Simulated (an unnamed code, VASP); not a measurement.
Si17AsO36: VASP beside the unnamed code

```
CELL_PARAMETERS angstrom
7.37454 4.25769 0.00000
-7.37454 4.25769 0.00000
0.00000 0.00000 10.81680
ATOMIC_POSITIONS crystal
As 0.17711 0.87186 0.32949
Si 0.15068 0.83953 0.83406
Si 0.48870 0.50947 0.33069
Si 0.48779 0.51364 0.83361
Si 0.81651 0.17576 0.33163
Si 0.82259 0.17911 0.83193
Si 0.15344 0.30558 0.16680
Si 0.16229 0.33042 0.67249
Si 0.49372 0.97013 0.15856
Si 0.48468 0.97510 0.66564
Si 0.82669 0.64260 0.16648
Si 0.81745 0.64138 0.66590
Si 0.35303 0.17294 0.00024
Si 0.35290 0.18709 0.51227
Si 0.70930 0.84905 0.99647
Si 0.68450 0.84283 0.49929
Si 0.02239 0.50658 0.00075
Si 0.02168 0.51244 0.49625
O 0.17620 0.04900 0.42852
O 0.21944 0.03830 0.89354
O 0.56023 0.70950 0.38848
O 0.57659 0.71652 0.88942
O 0.89322 0.37939 0.38646
O 0.88548 0.37571 0.89316
O 0.28912 0.81265 0.20022
O 0.28390 0.84959 0.72306
O 0.62222 0.51797 0.21938
O 0.61567 0.51063 0.72219
O 0.95139 0.17886 0.22329
O 0.95833 0.19522 0.72100
O 0.48648 0.10238 0.05202
O 0.47837 0.10221 0.55490
O 0.83516 0.77315 0.05342
O 0.81304 0.77243 0.55856
O 0.14840 0.42790 0.05294
O 0.15236 0.44198 0.55367
O 0.22984 0.17620 0.11526
O 0.25950 0.21581 0.63407
O 0.58741 0.85809 0.10792
O 0.55310 0.84392 0.60812
O 0.90047 0.51285 0.11487
O 0.89219 0.51618 0.60579
O 0.28713 0.43685 0.27492
O 0.28835 0.46529 0.78249
O 0.61387 0.09984 0.27377
O 0.62018 0.10038 0.77575
O 0.94873 0.76947 0.28242
O 0.94933 0.76586 0.77738
O 0.48459 0.37411 0.43867
O 0.47425 0.37411 0.94155
O 0.80894 0.04534 0.44387
O 0.83353 0.04887 0.93764
O 0.16035 0.71578 0.44375
O 0.15002 0.70561 0.94139
```

Alike in both runs: functional PBE; k mesh 3 × 3 × 2; occupations fermi-dirac, width 0.01 eV; collinear spin.

The unnamed code relaxed the structure, and its values are those at the end. VASP's run is a single point on that final structure, the one shown.

|  | VASP | unnamed code |
| --- | --- | --- |
| version | VASP 6.6.1 | unnamed code |
| potentials or method | VASP PAW PBE potentials, release 64 (As, Si, O) | plane-wave PAW, scalar-relativistic |
| plane-wave cutoff (eV) | 520 | 420 |
| valence electrons in the cell | 289 | 299 |

The unnamed code gave:

```
gap on the k mesh at the Fermi level (eV)                     : 0.85
pressure (GPa)                                                : 2.6
rms of the force components (eV/Å)                            : 0.003
net moment per atom (μB)                                      : 0.02
size of the moment on the site where the two differ most (μB) : 0.10
```

**Question.** Which values does VASP return?

**Answer.** gap on the k mesh at the Fermi level (eV): 0.85; pressure (GPa): 2.8; rms of the force components (eV/Å): 0.027; net moment per atom (μB): 0.02; size of the moment on the site where the two differ most (μB): 0.22.

Site moments also hang on the region over which each program counts them. The functional is the same, so the differences come from potentials, cutoffs and numerics. VASP's potentials hold 289 valence electrons a cell and the unnamed code's 299, so a difference there can come from the potentials and not from the codes. The unnamed code's warnings: stress scf threshold loose.

Cost of the runs:

- unnamed code: 18 min of wall time on 4 threads of an Arm Neoverse V2, started by `dft run input.yaml --threads 4 --pin off --max-ram 10240MiB --backend cpu --events-out ev --progress --plain --runs-dir out`.

Each run was timed once on a shared host, so it is rough. The unnamed code's time covers its whole relaxation, of 12 steps. The unnamed code was a development build.
